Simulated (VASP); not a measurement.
# WS2 (P6_3/mmc) in VASP: a series of runs, part 2 of 2

VASP 6.6.1. Earlier steps stand in the parts before.

## 3. Relaxation of cell and atoms, PBE

This run uses another cell than the first one, of 21.81 Å³/atom.

File INCAR:

```
SYSTEM = WS2
PREC = Accurate
ENCUT = 500
EDIFF = 1E-7
ISMEAR = 0
SIGMA = 0.02
LREAL = .False.
LASPH = .True.
NELM = 120
ALGO = Normal
ISIF = 3
LWAVE = .False.
LCHARG = .False.
GGA = PE
IBRION = 2
NSW = 100
EDIFFG = -0.01
GGA_COMPAT = .False.
NELMIN = 4
```

File KPOINTS:

```
Automatic mesh
0
Gamma
  12 12 2
  0 0 0
```

File POSCAR:

```
WS2
1.0
    3.1877725863      0.0000000000      0.0000000000
   -1.5938862931      2.7606920412      0.0000000000
    0.0000000000      0.0000000000     14.8687241792
W S
2 4
Direct
    0.3333333333      0.6666666667      0.2500000000
    0.6666666667      0.3333333333      0.7500000000
    0.3333333333      0.6666666667      0.6443373534
    0.6666666667      0.3333333333      0.1443373534
    0.3333333333      0.6666666667      0.8556626466
    0.6666666667      0.3333333333      0.3556626466
```

Potentials or basis: VASP PAW PBE potentials, release 64 (W_sv, S).

The run is started by

```sh
cat potpaw_PBE.64/W_sv/POTCAR potpaw_PBE.64/S/POTCAR > POTCAR
mpirun -np 1 vasp_std > vasp.out
```

OUTCAR:

```text
SYSTEM = WS2
   PREC = Accurate
   ENCUT = 500
   EDIFF = 1E-7
   ISMEAR = 0
   LREAL = .False.
   LASPH = .True.
   NELM = 120
   ISIF = 3
   GGA = PE
   IBRION = 2
   NSW = 100
   EDIFFG = -0.01
   NELMIN = 4

 ion  position               nearest neighbor table
   1  0.333  0.667  0.250-   4 2.42   6 2.42   4 2.42   6 2.42   4 2.42   6 2.42
   2  0.667  0.333  0.750-   3 2.42   5 2.42   3 2.42   5 2.42   3 2.42   5 2.42
   3  0.333  0.667  0.644-   2 2.42   2 2.42   2 2.42
   4  0.667  0.333  0.144-   1 2.42   1 2.42   1 2.42
   5  0.333  0.667  0.856-   2 2.42   2 2.42   2 2.42
   6  0.667  0.333  0.356-   1 2.42   1 2.42   1 2.42

  LATTYP: Found a hexagonal cell.
 ALAT       =     3.1877725863
 C/A-ratio  =     4.6642989036

  Lattice vectors:

 A1 = (   3.1877725863,   0.0000000000,   0.0000000000)
 A2 = (  -1.5938862931,   2.7606920412,   0.0000000000)
 A3 = (   0.0000000000,   0.0000000000,  14.8687241792)

Analysis of symmetry for initial positions (statically):
=====================================================================
 Subroutine PRICEL returns:
 Original cell was already a primitive cell.

 Routine SETGRP: Setting up the symmetry group for a
 hexagonal supercell.

 Subroutine GETGRP returns: Found 24 space group operations
 (whereof 12 operations were pure point group operations)
 out of a pool of 24 trial point group operations.

The static configuration has the point symmetry D_3d.
 The point group associated with its full space group is D_6h.

Analysis of symmetry for dynamics (positions and initial velocities):
=====================================================================
 Subroutine PRICEL returns:
 Original cell was already a primitive cell.

 Routine SETGRP: Setting up the symmetry group for a
 hexagonal supercell.

 Subroutine GETGRP returns: Found 24 space group operations
 (whereof 12 operations were pure point group operations)
 out of a pool of 24 trial point group operations.

The dynamic configuration has the point symmetry D_3d.
 The point group associated with its full space group is D_6h.

 Subroutine INISYM returns: Found 24 space group operations
 (whereof 12 operations are pure point group operations),
 and found     1 'primitive' translations

----------------------------------------------------------------------------------------

                                     Primitive cell

  volume of cell :     130.8516

  direct lattice vectors                    reciprocal lattice vectors
     3.187772586  0.000000000  0.000000000     0.313698664  0.181114008  0.000000000
    -1.593886293  2.760692041  0.000000000     0.000000000  0.362228016  0.000000000
     0.000000000  0.000000000 14.868724179     0.000000000  0.000000000  0.067255266

  length of vectors
     3.187772586  3.187772586 14.868724179     0.362228016  0.362228016  0.067255266

  position of ions in fractional coordinates (direct lattice)
     0.333333333  0.666666667  0.250000000
     0.666666667  0.333333333  0.750000000
     0.333333333  0.666666667  0.644337353
     0.666666667  0.333333333  0.144337353
     0.333333333  0.666666667  0.855662647
     0.666666667  0.333333333  0.355662647

[... 38 lines left out ...]
  0.083333 -0.000000  0.000000      6.000000
  0.166667 -0.000000  0.000000      6.000000
  0.250000 -0.000000  0.000000      6.000000
  0.333333 -0.000000  0.000000      6.000000
  0.416667 -0.000000  0.000000      6.000000
[... 16 lines left out ...]
  0.250000 -0.000000  0.500000      6.000000
  0.333333 -0.000000  0.500000      6.000000
 [... further k-points ...]
   k-points           NKPTS =     38   k-points in BZ     NKDIM =     38   number of bands    NBANDS=     31
   number of dos      NEDOS =    301   number of ions     NIONS =      6
   total plane-waves  NPLWV =  62208
   dimension x,y,z NGX =    24 NGY =   24 NGZ =  108
   dimension x,y,z NGXF=    48 NGYF=   48 NGZF=  216
   ions per type =               2   4
   NGX,Y,Z   is equivalent  to a cutoff of  12.52, 12.52, 12.08 a.u.
   NGXF,Y,Z  is equivalent  to a cutoff of  25.03, 25.03, 24.15 a.u.
 SYSTEM =  WS2
   PREC   = accura    normal or accurate (medium, high low for compatibility)
   ISTART =      0    job   : 0-new  1-cont  2-samecut
   ICHARG =      2    charge: 1-file 2-atom 10-const
   ISPIN  =      1    spin polarized calculation?
   LNONCOLLINEAR =      F non collinear calculations
   LSORBIT =      F    spin-orbit coupling
   LASPH  =      T    aspherical Exc in radial PAW
   ENCUT  =  500.0 eV  36.75 Ry    6.06 a.u.   5.81  5.81 27.11*2*pi/ulx,y,z
   NELM   =    120;   NELMIN=  4; NELMDL= -5     # of ELM steps
   EDIFF  = 0.1E-06   stopping-criterion for ELM
   LREAL  =      F    real-space projection
   EDIFFG = -.1E-01   stopping-criterion for IOM
   NSW    =    100    number of steps for IOM
   IBRION =      2    ionic relax: 0-MD 1-quasi-New 2-CG
   NFREE  =      1    steps in history (QN), initial steepest desc. (CG)
   ISIF   =      3    stress and relaxation
   ISYM   =      2    0-nonsym 1-usesym 2-fastsym
   POTIM  = 0.5000    time-step for ionic-motion
   TEBEG  =    0.0;   TEEND  =   0.0 temperature during run
   PSTRESS=    0.0 pullay stress
   NELECT =      52.0000    total number of electrons
   NUPDOWN=      -1.0000    fix difference up-down
   EMIN   =  10.00;   EMAX   =-10.00  energy-range for DOS
   EFERMI =   0.00;   METHOD = LEGACY
   ISMEAR =     0;   SIGMA  =   0.02  broadening in eV -4-tet -1-fermi 0-gaus
   EFERMI_NEDOS =   21; number of points for ismear=-14 and -15
   IALGO  =     38    algorithm
   IMIX   =      4    mixing-type and parameters
     AMIX     =   0.40;   BMIX     =  1.00
     AMIX_MAG =   1.60;   BMIX_MAG =  1.00
  volume/ion in A,a.u.               =      21.81       147.17
  Fermi-wavevector in a.u.,A,eV,Ry     =   1.203602  2.274478 19.710190  1.448658
  Thomas-Fermi vector in A             =   2.339351
   LORBIT       =      0    0 simple, 1 ext, 2 COOP (PROOUT), +10 PAW based schemes
   GGA     = PE    functional components
   LHFCALC =     F    Hartree Fock is set to
   AEXX    =    0.0000 exact exchange contribution
   IVDW    =     0    specifies the selected vdW correction
   LEPSILON=     F    determine dielectric tensor
   LRPA    =     F    only Hartree local field effects (RPA)
 conjugate gradient relaxation of ions
 non-spin polarized calculation
 Gauss-broadening in eV      SIGMA  =   0.02
  energy-cutoff  :      500.00
  volume of cell :      130.85
 maximum number of plane-waves:      3346
 NGX is ok and might be reduce to    24
   NGX = 11   NGY = 11   NGZ = 55

 number of electron      52.0000004 magnetization

 Free energy of the ion-electron system (eV)
  ---------------------------------------------------
  ext. energy  EPLUGINS =         0.00000000
  ---------------------------------------------------
  free energy    TOTEN  =       -47.36331271 eV

  energy without entropy =      -47.36331271  energy(sigma->0) =      -47.36331271

 E-fermi :   4.8741     XC(G=0):  -9.4953

 val. band max:        4.6815284567   @ k =   0.0000   0.0000   0.0000
 cond. band min:       6.3229521943   @ k =   0.3333   0.3333   0.5000
 fundamental gap:      1.6414237376
 Fermi energy:         4.8741150353

 k-point     1 :       0.0000    0.0000    0.0000
  band No.  band energies     occupation
      1     -69.5315      2.00000
      2     -69.5315      2.00000
      3     -33.7595      2.00000
      4     -33.7595      2.00000
      5     -33.6156      2.00000
      6     -33.6156      2.00000
[... 805 lines left out ...]
     30       7.0849      0.00000
     31       8.1616      0.00000

 [... further k-points ...]

------------------------ aborting loop because EDIFF is reached ----------------------------------------

  FORCE on cell =-STRESS in cart. coord.  units (eV):
  Direction    XX          YY          ZZ          XY          YZ          ZX
  --------------------------------------------------------------------------------------
  -------------------------------------------------------------------------------------
  Total       -0.0352197     -0.0352197     -0.0377585     -0.0000000      0.0000000     -0.0000000
  in kB       -0.4312388     -0.4312388     -0.4623238     -0.0000000      0.0000000     -0.0000000
  external PRESSURE =      -0.4416005 kB  Pullay stress =       0.0000000 kB

 VOLUME and BASIS-vectors are now :
 -----------------------------------------------------------------------------
  energy-cutoff  :      500.00
  volume of cell :      130.85
      direct lattice vectors                 reciprocal lattice vectors
     3.187772586  0.000000000  0.000000000     0.313698664  0.181114008  0.000000000
    -1.593886293  2.760692041  0.000000000     0.000000000  0.362228016  0.000000000
     0.000000000  0.000000000 14.868724179     0.000000000  0.000000000  0.067255266

 POSITION                                       TOTAL-FORCE (eV/Angst)
 -----------------------------------------------------------------------------------
     -0.00000      1.84046      3.71718         0.000000     -0.000000     -0.000000
      1.59389      0.92023     11.15154        -0.000000      0.000000     -0.000000
     -0.00000      1.84046      9.58047         0.000000      0.000000     -0.003810
      1.59389      0.92023      2.14611        -0.000000      0.000000     -0.003810
     -0.00000      1.84046     12.72261         0.000000      0.000000      0.003810
      1.59389      0.92023      5.28825         0.000000      0.000000      0.003810
 -----------------------------------------------------------------------------------
    total drift:                               -0.000000      0.000000     -0.000000

  FREE ENERGIE OF THE ION-ELECTRON SYSTEM (eV)
  ---------------------------------------------------
  free  energy   TOTEN  =       -47.3633127063 eV

  energy  without entropy=      -47.3633127063  energy(sigma->0) =      -47.36331271

 reached required accuracy - stopping structural energy minimisation
```

It took 99 s on 1 thread of Oxide Virtual Turin-like, shared host; peak memory 0.27 GiB.

Results:

```yaml
Free_energy: -47.3633 eV
Pressure_after_relaxing: 0.0 GPa
Largest_force_after_relaxing: 0.004 eV/Å
Band_gap_on_the_k_mesh: 1.64 eV (least direct gap 1.80 eV)
```

Forces on the atoms (eV/Å):
```
W    0.000  0.000  0.000
W    0.000  0.000  0.000
S    0.000  0.000 -0.004
S    0.000  0.000 -0.004
S    0.000  0.000  0.004
S    0.000  0.000  0.004
```

Final structure:
```xyz
6
Lattice="3.1878 0.0000 0.0000 -1.5939 2.7607 0.0000 0.0000 0.0000 14.8687" Properties=species:S:1:pos:R:3 pbc="T T T"
W     0.0000    1.8405    3.7172
W     1.5939    0.9202   11.1515
S     0.0000    1.8405    9.5805
S     1.5939    0.9202    2.1461
S     0.0000    1.8405   12.7226
S     1.5939    0.9202    5.2883
```

Caveat: the relaxation stopped at its first step, so nothing moved; spin-orbit coupling is left out, which moves the levels of the heavy elements; this functional lacks dispersion, which binds layers or chains, so the pressure and a relaxed spacing across them are unreliable. A k mesh can miss the band edges.
